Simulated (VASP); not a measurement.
# Sb (P4/mmm) in VASP: further runs

Runs on Sb. Level: PBEsol. Tasks: single point.

All numbers are computed with VASP 6.6.1; they aren't measurements. Logs are shortened: lines on timing, memory, paths and dates and some standing lists are left out, and cuts for length are marked.

### Step 1. The cell of the first run

It takes space group P4/mmm (No. 123, tetragonal). Conventional cell: a = 3.160 Å, b = 3.160 Å, c = 3.097 Å, α = 90.00°, β = 90.00°, γ = 90.00°. Within 4.1 Å of Sb (site symmetry 4/mmm) lie 6 Sb at 3.10 to 3.16 Å.

### Step 2. Single point, PBEsol (zz strain of -2 %)

Contents of INCAR:

```
SYSTEM = Sb
  PREC = Accurate
  ENCUT = 500
  EDIFF = 1E-6
  ISMEAR = -1
  SIGMA = 0.08
  LREAL = .False.
  LASPH = .True.
  NELM = 120
  ALGO = Normal
  ISIF = 2
  LWAVE = .False.
  LCHARG = .False.
  GGA = PS
  NBANDS = 8
  GGA_COMPAT = .False.
```

Contents of KPOINTS:

```
regular mesh
0
Gamma
  12 12 12
  0 0 0
```

Contents of POSCAR:

```
Sb
1.0
    3.1600000000      0.0000000000      0.0000000000
    0.0000000000      3.1600000000      0.0000000000
    0.0000000000      0.0000000000      3.0968000000
Sb
1
Direct
    0.0000000000      0.0000000000      0.0000000000
```

Potentials or basis: VASP PAW PBE potentials, release 64 (Sb).

Run with:

```bash
$ cat potpaw_PBE.64/Sb/POTCAR > POTCAR
$ mpirun -np 1 vasp_std > vasp.out
```

OUTCAR:

```text
SYSTEM = Sb
   PREC = Accurate
   ENCUT = 500
   EDIFF = 1E-6
   ISMEAR = -1
   LREAL = .False.
   LASPH = .True.
   NELM = 120
   ISIF = 2
   GGA = PS

 ion  position               nearest neighbor table
   1  0.000  0.000  0.000-

  LATTYP: Found a simple tetragonal cell.
 ALAT       =     3.1600000000
 C/A-ratio  =     0.9800000000

  Lattice vectors:

 A1 = (   3.1600000000,   0.0000000000,   0.0000000000)
 A2 = (   0.0000000000,   3.1600000000,   0.0000000000)
 A3 = (   0.0000000000,   0.0000000000,   3.0968000000)

Analysis of symmetry for initial positions (statically):
=====================================================================
 Subroutine PRICEL returns:
 Original cell was already a primitive cell.

 Routine SETGRP: Setting up the symmetry group for a
 simple tetragonal supercell.

 Subroutine GETGRP returns: Found 16 space group operations
 (whereof 16 operations were pure point group operations)
 out of a pool of 16 trial point group operations.

The static configuration has the point symmetry D_4h.

Analysis of symmetry for dynamics (positions and initial velocities):
=====================================================================
 Subroutine PRICEL returns:
 Original cell was already a primitive cell.

 Routine SETGRP: Setting up the symmetry group for a
 simple tetragonal supercell.

 Subroutine GETGRP returns: Found 16 space group operations
 (whereof 16 operations were pure point group operations)
 out of a pool of 16 trial point group operations.

The dynamic configuration has the point symmetry D_4h.

 Subroutine INISYM returns: Found 16 space group operations
 (whereof 16 operations are pure point group operations),
 and found     1 'primitive' translations

----------------------------------------------------------------------------------------

                                     Primitive cell

  volume of cell :      30.9234

  direct lattice vectors                    reciprocal lattice vectors
     3.160000000  0.000000000  0.000000000     0.316455696  0.000000000  0.000000000
     0.000000000  3.160000000  0.000000000     0.000000000  0.316455696  0.000000000
     0.000000000  0.000000000  3.096800000     0.000000000  0.000000000  0.322913976

  length of vectors
     3.160000000  3.160000000  3.096800000     0.316455696  0.316455696  0.322913976

  position of ions in fractional coordinates (direct lattice)
     0.000000000  0.000000000  0.000000000

  ion indices of the primitive-cell ions
   primitive index   ion index
                 1           1

----------------------------------------------------------------------------------------

 KPOINTS: regular mesh

Automatic generation of k-mesh.
 Grid dimensions read from file:
 generate k-points for:   12   12   12

 Generating k-lattice:

  Cartesian coordinates                     Fractional coordinates (reciprocal lattice)
     0.026371308  0.000000000  0.000000000     0.083333333  0.000000000  0.000000000
     0.000000000  0.026371308  0.000000000     0.000000000  0.083333333  0.000000000
     0.000000000  0.000000000  0.026909498     0.000000000  0.000000000  0.083333333

  Length of vectors
     0.026371308  0.026371308  0.026909498

  Shift w.r.t. Gamma in fractional coordinates (k-lattice)
     0.000000000  0.000000000  0.000000000

 Subroutine IBZKPT returns following result:
 ===========================================

 Found    196 irreducible k-points:

 Following reciprocal coordinates:
            Coordinates               Weight
  0.000000  0.000000  0.000000      1.000000
  0.083333  0.000000  0.000000      4.000000
  0.166667  0.000000  0.000000      4.000000
  0.250000  0.000000  0.000000      4.000000
  0.333333  0.000000  0.000000      4.000000
  0.416667  0.000000  0.000000      4.000000
[... 16 lines left out ...]
  0.333333  0.333333  0.000000      4.000000
  0.416667  0.333333  0.000000      8.000000
 [... further k-points ...]
   k-points           NKPTS =    196   k-points in BZ     NKDIM =    196   number of bands    NBANDS=      8
   number of dos      NEDOS =    301   number of ions     NIONS =      1
   total plane-waves  NPLWV =  13824
   dimension x,y,z NGX =    24 NGY =   24 NGZ =   24
   dimension x,y,z NGXF=    48 NGYF=   48 NGZF=   48
   ions per type =               1
   NGX,Y,Z   is equivalent  to a cutoff of  12.63, 12.63, 12.88 a.u.
   NGXF,Y,Z  is equivalent  to a cutoff of  25.25, 25.25, 25.77 a.u.
 SYSTEM =  Sb
   PREC   = accura    normal or accurate (medium, high low for compatibility)
   ISTART =      0    job   : 0-new  1-cont  2-samecut
   ICHARG =      2    charge: 1-file 2-atom 10-const
   ISPIN  =      1    spin polarized calculation?
   LNONCOLLINEAR =      F non collinear calculations
   LSORBIT =      F    spin-orbit coupling
   LASPH  =      T    aspherical Exc in radial PAW
   ENCUT  =  500.0 eV  36.75 Ry    6.06 a.u.   5.76  5.76  5.65*2*pi/ulx,y,z
   NELM   =    120;   NELMIN=  2; NELMDL= -5     # of ELM steps
   EDIFF  = 0.1E-05   stopping-criterion for ELM
   LREAL  =      F    real-space projection
   EDIFFG = 0.1E-04   stopping-criterion for IOM
   NSW    =      0    number of steps for IOM
   IBRION =     -1    ionic relax: 0-MD 1-quasi-New 2-CG
   NFREE  =      0    steps in history (QN), initial steepest desc. (CG)
   ISIF   =      2    stress and relaxation
   ISYM   =      2    0-nonsym 1-usesym 2-fastsym
   POTIM  = 0.5000    time-step for ionic-motion
   TEBEG  =    0.0;   TEEND  =   0.0 temperature during run
   PSTRESS=    0.0 pullay stress
   NELECT =       5.0000    total number of electrons
   NUPDOWN=      -1.0000    fix difference up-down
   EMIN   =  10.00;   EMAX   =-10.00  energy-range for DOS
   EFERMI =   0.00;   METHOD = LEGACY
   ISMEAR =    -1;   SIGMA  =   0.08  broadening in eV -4-tet -1-fermi 0-gaus
   EFERMI_NEDOS =   21; number of points for ismear=-14 and -15
   IALGO  =     38    algorithm
   IMIX   =      4    mixing-type and parameters
     AMIX     =   0.40;   BMIX     =  1.00
     AMIX_MAG =   1.60;   BMIX_MAG =  1.00
  volume/ion in A,a.u.               =      30.92       208.68
  Fermi-wavevector in a.u.,A,eV,Ry     =   0.891872  1.685393 10.822552  0.795435
  Thomas-Fermi vector in A             =   2.013748
   LORBIT       =      0    0 simple, 1 ext, 2 COOP (PROOUT), +10 PAW based schemes
   GGA     = PS    functional components
   LHFCALC =     F    Hartree Fock is set to
   AEXX    =    0.0000 exact exchange contribution
   IVDW    =     0    specifies the selected vdW correction
   LEPSILON=     F    determine dielectric tensor
   LRPA    =     F    only Hartree local field effects (RPA)
 non-spin polarized calculation
  energy-cutoff  :      500.00
  volume of cell :       30.92
 maximum number of plane-waves:       804
 NGX is ok and might be reduce to    24

 number of electron       5.0000000 magnetization

 Free energy of the ion-electron system (eV)
  ---------------------------------------------------
  ext. energy  EPLUGINS =         0.00000000
  ---------------------------------------------------
  free energy    TOTEN  =        -4.49810675 eV

  energy without entropy =       -4.48304778  energy(sigma->0) =       -4.49057727

 E-fermi :   6.6004     XC(G=0):  -9.6033

 val. band max:        6.5867779101   @ k =   0.5000   0.2500   0.0000
 cond. band min:       6.6050732703   @ k =   0.4167   0.0000   0.2500
 fundamental gap:      0.0182953601
 Fermi energy:         6.6003680826

 k-point     1 :       0.0000    0.0000    0.0000
  band No.  band energies     occupation
      1      -5.5909      2.00000
      2       9.5275      0.00000
      3       9.5275      0.00000
      4      10.0814      0.00000
      5      13.3282      0.00000
      6      13.5034      0.00000
      7      14.5426      0.00000
      8      23.8828      0.00000

 k-point     2 :       0.0833    0.0000    0.0000
  band No.  band energies     occupation
      1      -5.4963      2.00000
      2       8.3948      0.00000
      3       9.6192      0.00000
      4      10.1736      0.00000
      5      13.5074      0.00000
      6      14.1644      0.00000
      7      15.1365      0.00000
      8      22.9558      0.00000

 k-point     3 :       0.1667    0.0000    0.0000
  band No.  band energies     occupation
      1      -5.2169      2.00000
      2       6.4590      1.70835
      3       9.8841      0.00000
      4      10.4401      0.00000
      5      13.7456      0.00000
      6      14.5931      0.00000
      7      17.2849      0.00000
      8      21.5210      0.00000

 k-point     4 :       0.2500    0.0000    0.0000
  band No.  band energies     occupation
      1      -4.7699      2.00000
      2       4.5635      2.00000
      3      10.2888      0.00000
      4      10.8471      0.00000
      5      14.1279      0.00000
      6      15.0389      0.00000
      7      19.6006      0.00000
      8      20.1241      0.00000

 k-point     5 :       0.3333    0.0000    0.0000
  band No.  band energies     occupation
      1      -4.2026      2.00000
      2       2.9153      2.00000
      3      10.7631      0.00000
      4      11.3242      0.00000
      5      14.6337      0.00000
      6      15.6380      0.00000
      7      18.9142      0.00000
      8      19.3978      0.00000
[... 177 lines left out ...]
 k-point    22 :       0.5000    0.2500    0.0000
  band No.  band energies     occupation
      1      -2.5408      2.00000
      2       1.9752      2.00000
      3       6.5868      1.08473
      4      11.6403      0.00000
      5      12.6927      0.00000
      6      17.3363      0.00000
      7      18.6063      0.00000
      8      18.8652      0.00000

 k-point    23 :       0.3333    0.3333    0.0000
  band No.  band energies     occupation
      1      -2.7987      2.00000
      2       4.0634      2.00000
      3       4.3722      2.00000
      4      11.6312      0.00000
      5      12.5777      0.00000
      6      16.7652      0.00000
      7      20.3345      0.00000
      8      20.5592      0.00000

 k-point    24 :       0.4167    0.3333    0.0000
  band No.  band energies     occupation
      1      -2.2243      2.00000
      2       2.9679      2.00000
      3       4.7064      2.00000
      4      10.5857      0.00000
      5      12.9969      0.00000
      6      17.4393      0.00000
      7      19.6242      0.00000
      8      19.7732      0.00000

 [... further k-points ...]

------------------------ aborting loop because EDIFF is reached ----------------------------------------

  FORCE on cell =-STRESS in cart. coord.  units (eV):
  Direction    XX          YY          ZZ          XY          YZ          ZX
  --------------------------------------------------------------------------------------
  -------------------------------------------------------------------------------------
  Total       -0.8235303     -0.8235303     -0.5274896      0.0000000     -0.0000000      0.0000000
  in kB      -42.6680521    -42.6680521    -27.3298447      0.0000000     -0.0000000      0.0000000
  external PRESSURE =     -37.5553163 kB  Pullay stress =       0.0000000 kB

 VOLUME and BASIS-vectors are now :
 -----------------------------------------------------------------------------
  energy-cutoff  :      500.00
  volume of cell :       30.92
      direct lattice vectors                 reciprocal lattice vectors
     3.160000000  0.000000000  0.000000000     0.316455696  0.000000000  0.000000000
     0.000000000  3.160000000  0.000000000     0.000000000  0.316455696  0.000000000
     0.000000000  0.000000000  3.096800000     0.000000000  0.000000000  0.322913976

 POSITION                                       TOTAL-FORCE (eV/Angst)
 -----------------------------------------------------------------------------------
      0.00000      0.00000      0.00000         0.000000      0.000000      0.000000
 -----------------------------------------------------------------------------------
    total drift:                               -0.000000      0.000000      0.000000

  FREE ENERGIE OF THE ION-ELECTRON SYSTEM (eV)
  ---------------------------------------------------
  free  energy   TOTEN  =        -4.4981067536 eV

  energy  without entropy=       -4.4830477792  energy(sigma->0) =       -4.49057727
```

Wall time 16 s (1 thread of Intel Xeon (Emerald Rapids), shared host); peak memory 0.17 GiB.

What came out:

- Free energy: -4.4981 eV
- Pressure: -3.8 GPa
- Band gap on the k mesh: zero (an odd number of electrons rules out a gap without spin polarisation)

Caveat: the cell differs from its parent crystal (zz strain of -2 %); the cell stands under tension; the PAW data sets were made with another functional, which shifts forces and pressure a little; spin-orbit coupling is left out, which moves the levels of the heavy elements; an odd number of electrons without spin polarisation forces a metal; a magnetic or distorted state may lie lower.

(Part 1 of 2 ends here.)

The gap in the log of VASP goes by the Fermi energy; the results here count the filled bands.